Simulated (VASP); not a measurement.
# Hf (P6_3/mmc) in VASP: single point with PBEsol

Aim: the single point of Hf with PBEsol.

Everything below comes from runs of VASP 6.6.1. Logs are shortened: lines on timing, memory, paths and dates and some standing lists are left out, and cuts for length are marked.

### 1 The cell of the first run

Symmetry: P6_3/mmc, No. 194, hexagonal system. Conventional cell: a = 3.163 Å, b = 3.163 Å, c = 5.004 Å, α = 90.00°, β = 90.00°, γ = 120.00°. Hf (site symmetry -6m2) has 12 Hf at 3.10 to 3.16 Å within 4.1 Å.

### 2 Single point, PBEsol

File INCAR:

```
SYSTEM = Hf
ALGO = Normal
EDIFF = 1E-6
ENCUT = 500
GGA = PS
GGA_COMPAT = .FALSE.
ISIF = 2
ISMEAR = -1
LASPH = .TRUE.
LCHARG = .FALSE.
LREAL = .FALSE.
LWAVE = .FALSE.
NBANDS = 17
NELM = 120
PREC = Accurate
SIGMA = 0.02
```

File KPOINTS:

```
k-points
0
G
  7 7 4
  0 0 0
```

File POSCAR:

```
Hf
1.0
    3.1627358455      0.0000000000      0.0000000000
   -1.5813679227      2.7390095876      0.0000000000
    0.0000000000      0.0000000000      5.0040621138
Hf
2
Direct
    0.3333333333      0.6666666667      0.2500000000
    0.6666666667      0.3333333333      0.7500000000
```

Potentials or basis: VASP PAW PBE potentials, release 64 (Hf_pv).

Started as:

```
> cat potpaw_PBE.64/Hf_pv/POTCAR > POTCAR
> mpirun -np 1 vasp_std > vasp.out
```

OUTCAR:

```text
SYSTEM = Hf
   EDIFF = 1E-6
   ENCUT = 500
   GGA = PS
   ISIF = 2
   ISMEAR = -1
   LASPH = .TRUE.
   LREAL = .FALSE.
   NELM = 120
   PREC = Accurate

 ion  position               nearest neighbor table
   1  0.333  0.667  0.250-   2 3.10   2 3.10   2 3.10   2 3.10   2 3.10   2 3.10
   2  0.667  0.333  0.750-   1 3.10   1 3.10   1 3.10   1 3.10   1 3.10   1 3.10

  LATTYP: Found a hexagonal cell.
 ALAT       =     3.1627358455
 C/A-ratio  =     1.5821941377

  Lattice vectors:

 A1 = (   3.1627358455,   0.0000000000,   0.0000000000)
 A2 = (  -1.5813679227,   2.7390095876,   0.0000000000)
 A3 = (   0.0000000000,   0.0000000000,   5.0040621138)

Analysis of symmetry for initial positions (statically):
=====================================================================
 Subroutine PRICEL returns:
 Original cell was already a primitive cell.

 Routine SETGRP: Setting up the symmetry group for a
 hexagonal supercell.

 Subroutine GETGRP returns: Found 24 space group operations
 (whereof 12 operations were pure point group operations)
 out of a pool of 24 trial point group operations.

The static configuration has the point symmetry D_3d.
 The point group associated with its full space group is D_6h.

Analysis of symmetry for dynamics (positions and initial velocities):
=====================================================================
 Subroutine PRICEL returns:
 Original cell was already a primitive cell.

 Routine SETGRP: Setting up the symmetry group for a
 hexagonal supercell.

 Subroutine GETGRP returns: Found 24 space group operations
 (whereof 12 operations were pure point group operations)
 out of a pool of 24 trial point group operations.

The dynamic configuration has the point symmetry D_3d.
 The point group associated with its full space group is D_6h.

 Subroutine INISYM returns: Found 24 space group operations
 (whereof 12 operations are pure point group operations),
 and found     1 'primitive' translations

----------------------------------------------------------------------------------------

                                     Primitive cell

  volume of cell :      43.3490

  direct lattice vectors                    reciprocal lattice vectors
     3.162735845  0.000000000  0.000000000     0.316181954  0.182547736  0.000000000
    -1.581367923  2.739009588  0.000000000     0.000000000  0.365095473  0.000000000
     0.000000000  0.000000000  5.004062114     0.000000000  0.000000000  0.199837647

  length of vectors
     3.162735845  3.162735845  5.004062114     0.365095473  0.365095473  0.199837647

  position of ions in fractional coordinates (direct lattice)
     0.333333333  0.666666667  0.250000000
     0.666666667  0.333333333  0.750000000

  ion indices of the primitive-cell ions
   primitive index   ion index
                 1           1
                 2           2

----------------------------------------------------------------------------------------

 KPOINTS: k-points

Automatic generation of k-mesh.
 Grid dimensions read from file:
 generate k-points for:    7    7    4

 Generating k-lattice:

  Cartesian coordinates                     Fractional coordinates (reciprocal lattice)
     0.045168851  0.026078248  0.000000000     0.142857143  0.000000000  0.000000000
     0.000000000  0.052156496  0.000000000     0.000000000  0.142857143  0.000000000
     0.000000000  0.000000000  0.049959412     0.000000000  0.000000000  0.250000000

  Length of vectors
     0.052156496  0.052156496  0.049959412

  Shift w.r.t. Gamma in fractional coordinates (k-lattice)
     0.000000000  0.000000000  0.000000000

 Subroutine IBZKPT returns following result:
 ===========================================

 Found     24 irreducible k-points:

 Following reciprocal coordinates:
            Coordinates               Weight
  0.000000  0.000000  0.000000      1.000000
  0.142857  0.000000  0.000000      6.000000
  0.285714  0.000000  0.000000      6.000000
  0.428571 -0.000000  0.000000      6.000000
  0.142857  0.142857  0.000000      6.000000
  0.285714  0.142857  0.000000     12.000000
[... 16 lines left out ...]
  0.428571  0.142857  0.500000      6.000000
  0.285714  0.285714  0.500000      6.000000
   k-points           NKPTS =     24   k-points in BZ     NKDIM =     24   number of bands    NBANDS=     17
   number of dos      NEDOS =    301   number of ions     NIONS =      2
   total plane-waves  NPLWV =  20736
   dimension x,y,z NGX =    24 NGY =   24 NGZ =   36
   dimension x,y,z NGXF=    48 NGYF=   48 NGZF=   72
   ions per type =               2
   NGX,Y,Z   is equivalent  to a cutoff of  12.62, 12.62, 11.96 a.u.
   NGXF,Y,Z  is equivalent  to a cutoff of  25.23, 25.23, 23.92 a.u.
 SYSTEM =  Hf
   PREC   = accura    normal or accurate (medium, high low for compatibility)
   ISTART =      0    job   : 0-new  1-cont  2-samecut
   ICHARG =      2    charge: 1-file 2-atom 10-const
   ISPIN  =      1    spin polarized calculation?
   LNONCOLLINEAR =      F non collinear calculations
   LSORBIT =      F    spin-orbit coupling
   LASPH  =      T    aspherical Exc in radial PAW
   ENCUT  =  500.0 eV  36.75 Ry    6.06 a.u.   5.77  5.77  9.12*2*pi/ulx,y,z
   NELM   =    120;   NELMIN=  2; NELMDL= -5     # of ELM steps
   EDIFF  = 0.1E-05   stopping-criterion for ELM
   LREAL  =      F    real-space projection
   EDIFFG = 0.1E-04   stopping-criterion for IOM
   NSW    =      0    number of steps for IOM
   IBRION =     -1    ionic relax: 0-MD 1-quasi-New 2-CG
   NFREE  =      0    steps in history (QN), initial steepest desc. (CG)
   ISIF   =      2    stress and relaxation
   ISYM   =      2    0-nonsym 1-usesym 2-fastsym
   POTIM  = 0.5000    time-step for ionic-motion
   TEBEG  =    0.0;   TEEND  =   0.0 temperature during run
   PSTRESS=    0.0 pullay stress
   NELECT =      20.0000    total number of electrons
   NUPDOWN=      -1.0000    fix difference up-down
   EMIN   =  10.00;   EMAX   =-10.00  energy-range for DOS
   EFERMI =   0.00;   METHOD = LEGACY
   ISMEAR =    -1;   SIGMA  =   0.02  broadening in eV -4-tet -1-fermi 0-gaus
   EFERMI_NEDOS =   21; number of points for ismear=-14 and -15
   IALGO  =     38    algorithm
   IMIX   =      4    mixing-type and parameters
     AMIX     =   0.40;   BMIX     =  1.00
     AMIX_MAG =   1.60;   BMIX_MAG =  1.00
  volume/ion in A,a.u.               =      21.67       146.27
  Fermi-wavevector in a.u.,A,eV,Ry     =   1.265004  2.390510 21.772508  1.600234
  Thomas-Fermi vector in A             =   2.398279
   LORBIT       =      0    0 simple, 1 ext, 2 COOP (PROOUT), +10 PAW based schemes
   GGA     = PS    functional components
   LHFCALC =     F    Hartree Fock is set to
   AEXX    =    0.0000 exact exchange contribution
   IVDW    =     0    specifies the selected vdW correction
   LEPSILON=     F    determine dielectric tensor
   LRPA    =     F    only Hartree local field effects (RPA)
 non-spin polarized calculation
  energy-cutoff  :      500.00
  volume of cell :       43.35
 maximum number of plane-waves:      1114
 NGX is ok and might be reduce to    24

 number of electron      19.9999997 magnetization

 Free energy of the ion-electron system (eV)
  ---------------------------------------------------
  ext. energy  EPLUGINS =         0.00000000
  ---------------------------------------------------
  free energy    TOTEN  =       -21.00299535 eV

  energy without entropy =      -21.00163183  energy(sigma->0) =      -21.00231359

 E-fermi :   5.0880     XC(G=0): -11.5371

 val. band max:        4.9818394195   @ k =   0.2857   0.2857   0.2500
 cond. band min:       5.1133708956   @ k =   0.1429   0.0000   0.0000
 fundamental gap:      0.1315314761
 Fermi energy:         5.0879869577

 k-point     1 :       0.0000    0.0000    0.0000
  band No.  band energies     occupation
      1     -26.0258      2.00000
      2     -25.2095      2.00000
      3     -25.2095      2.00000
      4     -25.0675      2.00000
      5     -25.0675      2.00000
      6     -25.0555      2.00000
[... 9 lines left out ...]
     16       7.6675      0.00000
     17      10.4780      0.00000

 k-point     2 :       0.1429    0.0000    0.0000
  band No.  band energies     occupation
      1     -25.9681      2.00000
      2     -25.3306      2.00000
      3     -25.2494      2.00000
      4     -25.1936      2.00000
      5     -25.0840      2.00000
      6     -25.0826      2.00000
[... 9 lines left out ...]
     16       7.5692      0.00000
     17      10.8939      0.00000

 k-point     3 :       0.2857    0.0000    0.0000
  band No.  band energies     occupation
      1     -25.8179      2.00000
      2     -25.6022      2.00000
      3     -25.4588      2.00000
      4     -25.3332      2.00000
      5     -25.1637      2.00000
      6     -25.1258      2.00000
[... 9 lines left out ...]
     16       9.1213      0.00000
     17      11.4261      0.00000

 k-point     4 :       0.4286   -0.0000    0.0000
  band No.  band energies     occupation
      1     -25.8180      2.00000
      2     -25.6566      2.00000
      3     -25.6503      2.00000
      4     -25.3968      2.00000
      5     -25.2754      2.00000
      6     -25.1616      2.00000
[... 9 lines left out ...]
     16      11.0360      0.00000
     17      11.6562      0.00000
[... 343 lines left out ...]
      1     -25.8172      2.00000
      2     -25.8172      2.00000
      3     -25.3787      2.00000
      4     -25.3787      2.00000
      5     -25.2328      2.00000
      6     -25.2328      2.00000
[... 9 lines left out ...]
     16      10.4765      0.00000
     17      11.3309      0.00000

 k-point    23 :       0.4286    0.1429    0.5000
  band No.  band energies     occupation
      1     -25.8873      2.00000
      2     -25.8873      2.00000
      3     -25.4194      2.00000
      4     -25.4194      2.00000
      5     -25.2318      2.00000
      6     -25.2318      2.00000
[... 9 lines left out ...]
     16      10.7518      0.00000
     17      12.3883      0.00000

 k-point    24 :       0.2857    0.2857    0.5000
  band No.  band energies     occupation
      1     -25.8233      2.00000
      2     -25.8233      2.00000
      3     -25.5319      2.00000
      4     -25.5319      2.00000
      5     -25.2154      2.00000
      6     -25.2154      2.00000
[... 9 lines left out ...]
     16      10.5465      0.00000
     17      13.0880      0.00000

------------------------ aborting loop because EDIFF is reached ----------------------------------------

  FORCE on cell =-STRESS in cart. coord.  units (eV):
  Direction    XX          YY          ZZ          XY          YZ          ZX
  --------------------------------------------------------------------------------------
  -------------------------------------------------------------------------------------
  Total       -0.2361024     -0.2361024      0.1886280     -0.0000000      0.0000000     -0.0000000
  in kB       -8.7263356     -8.7263356      6.9716824     -0.0000000      0.0000000     -0.0000000
  external PRESSURE =      -3.4936629 kB  Pullay stress =       0.0000000 kB

 VOLUME and BASIS-vectors are now :
 -----------------------------------------------------------------------------
  energy-cutoff  :      500.00
  volume of cell :       43.35
      direct lattice vectors                 reciprocal lattice vectors
     3.162735845  0.000000000  0.000000000     0.316181954  0.182547736  0.000000000
    -1.581367923  2.739009588  0.000000000     0.000000000  0.365095473  0.000000000
     0.000000000  0.000000000  5.004062114     0.000000000  0.000000000  0.199837647

 POSITION                                       TOTAL-FORCE (eV/Angst)
 -----------------------------------------------------------------------------------
     -0.00000      1.82601      1.25102         0.000000     -0.000000      0.000000
      1.58137      0.91300      3.75305        -0.000000      0.000000      0.000000
 -----------------------------------------------------------------------------------
    total drift:                                0.000000     -0.000000      0.000000

  FREE ENERGIE OF THE ION-ELECTRON SYSTEM (eV)
  ---------------------------------------------------
  free  energy   TOTEN  =       -21.0029953508 eV

  energy  without entropy=      -21.0016318270  energy(sigma->0) =      -21.00231359
```

Wall time 16 s (1 thread of Intel Xeon 8481C, shared host); peak memory 0.15 GiB.

What came out:

```
Free energy            : -21.0030 eV
Pressure               : -0.3 GPa
Band gap on the k mesh : zero (bands 10 and 11 overlap by 1.34 eV)
```

Levels at points of the mesh, in eV from the Fermi level:
```tsv
k point	band 8	band 9	band 10	band 11	band 12	band 13
(0.00, 0.00, 0.00)	-3.93	0.68	1.06	1.06	1.36	1.91
(0.00, 0.00, 0.50)	-5.57	0.03	0.03	0.95	0.95	0.95
```

Caveat: the PAW data sets were made with another functional, which shifts forces and pressure a little; spin-orbit coupling is left out, which moves the levels of the heavy elements.

The gap in the log of VASP goes by the Fermi energy; the results here count the filled bands.